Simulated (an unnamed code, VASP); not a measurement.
**Au in VASP and in the unnamed code**

The input INCAR:

```
PREC     = Accurate       # precision mode
ENCUT    = 520            # plane-wave cutoff, eV
EDIFF    = 1E-6           # SCF threshold, eV
ISMEAR   = 0              # smearing method
SIGMA    = 0.1            # smearing width, eV
LREAL    = False          # projectors in reciprocal space
LASPH    = True           # aspherical terms in the spheres
NELM     = 60             # most SCF steps
ALGO     = Normal         # electronic algorithm
ISIF     = 2              # what is computed and relaxed
LWAVE    = False          # write WAVECAR
LCHARG   = False          # write CHGCAR
GGA      = PE             # functional
NBANDS   = 12             # bands
```

KPOINTS

```
regular mesh
0
Gamma
  24 24 24
```

File POSCAR:

```
Au
1.0
    0.0000000000      2.0996891369      2.0996891369
    2.0996891369      0.0000000000      2.0996891369
    2.0996891369      2.0996891369      0.0000000000
Au
1
Direct
    0.0000000000      0.0000000000      0.0000000000
```

Input for the unnamed code:

```yaml
crystal:
  lattice:
    - [0.0, 2.0996891369, 2.0996891369]
    - [2.0996891369, 0.0, 2.0996891369]
    - [2.0996891369, 2.0996891369, 0.0]
  atoms:
    - { symbol: Au, position: [0.0, 0.0, 0.0] }
basis:
  ecutwfc: 420
kpoints:
  mp_grid: { grid: [24, 24, 24] }
hamiltonian:
  xc: pbe
scf:
  occupations: { method: gaussian, width: 0.1 }
output:
  forces: true
  stress: true
  eigenvalues: true
```

Alike in both runs: task single point; functional PBE; k mesh 24 × 24 × 24; occupations gaussian, width 0.1 eV; no spin polarisation.

```csv
,VASP,unnamed code
version,VASP 6.6.1,unnamed code
potentials or method,"VASP PAW PBE potentials, release 64 (Au)","scalar-relativistic, plane waves, PAW"
plane-wave cutoff (eV),520,420
valence electrons in the cell,11,19
```

```csv
,VASP,unnamed code,unnamed code less VASP
gap on the k mesh at the Fermi level (eV),none,none,-
pressure (GPa),-4.0,-3.8,+0.20
```

A gap of «none» marks a metal or a gap that the smearing closes. VASP's potentials hold 11 valence electrons a cell and the unnamed code's 19, so a difference there can come from the potentials and not from the codes.

Neither program's run includes spin-orbit coupling.

Run times:

|  | VASP | unnamed code |
| --- | --- | --- |
| wall time | not given | 5.8 s |
| run on | 1 core | 1 thread |
| processor | Intel Xeon 8259CL | Arm Neoverse V1 |
| launch command | `mpirun -np 1 vasp_std > vasp.out` | `dft run input.yaml --threads 1 --pin off --max-ram 3072MiB --backend cpu --events-out ev --progress --plain --runs-dir out` |

Each time is that of a single run on a host shared with other jobs, which can slow it. A run may also have computed things that aren't shown. The unnamed code was a development build. These times show the scale of the cost.
